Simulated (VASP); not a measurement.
Here is a VASP 6.6.1 calculation.

INCAR

```
ALGO = Fast
EDIFF = 1E-6
ENCUT = 520
GGA = PE
ISIF = 2
ISMEAR = 0
LASPH = True
LCHARG = False
LREAL = False
LWAVE = False
NBANDS = 38
NELM = 60
PREC = Accurate
SIGMA = 0.15
```

The input KPOINTS:

```
k-points
0
Gamma
  8 12 8
```

POSCAR

```
SiNi
1.0
    5.1540864066      0.0000000000      0.0000000000
    0.0000000000      3.3754900003      0.0000000000
    0.0000000000      0.0000000000      5.6197139660
Si Ni
4 4
Direct
    0.2389309825      0.6243103761      0.0840781310
    0.1787529608      0.2500000000      0.5840781310
    0.8212470392      0.7500000000      0.4159218690
    0.6787529608      0.2500000000      0.9159218690
    0.0082175761      0.2500000000      0.1884869335
    0.4917824239      0.7500000000      0.6884869335
    0.5082175761      0.2500000000      0.3115130665
    0.9917824239      0.7500000000      0.8115130665
```

Potentials or basis: VASP PAW PBE potentials, release 64 (Si, Ni).

Command:

```sh
$ cat potpaw_PBE.64/Si/POTCAR potpaw_PBE.64/Ni/POTCAR > POTCAR
$ mpirun -np 1 vasp_std > vasp.out
```

Task: Estimate the band gap on the k mesh.

Result: Zero (bands 28 and 29 overlap by 1.94 eV).

Task: What does it give for the pressure?

Result: 10.6 GPa.

Task: Predict the largest force.

Result: 9.770 eV/Å.

Stress tensor (GPa, compression positive):
```
12.04  9.41 -0.42
 9.41 11.17 -7.63
-0.42 -7.63  8.53
```

Caveat: the cell differs from its parent crystal (atom 1 (Si) moved -0.600 Å along Cartesian [1 1 0]); the cell stands under pressure; forces of over 1 eV/Å act on the atoms, so gaps and moduli don't describe the material at rest. Spin polarisation is off, so any magnetic state and its effect on volume and gap are missing.

Timing: the PBE single point behind this (8 atoms in its input) needed 38 min of wall time on one MPI rank of virtual AMD Turin. The host was shared, so the time is rough.
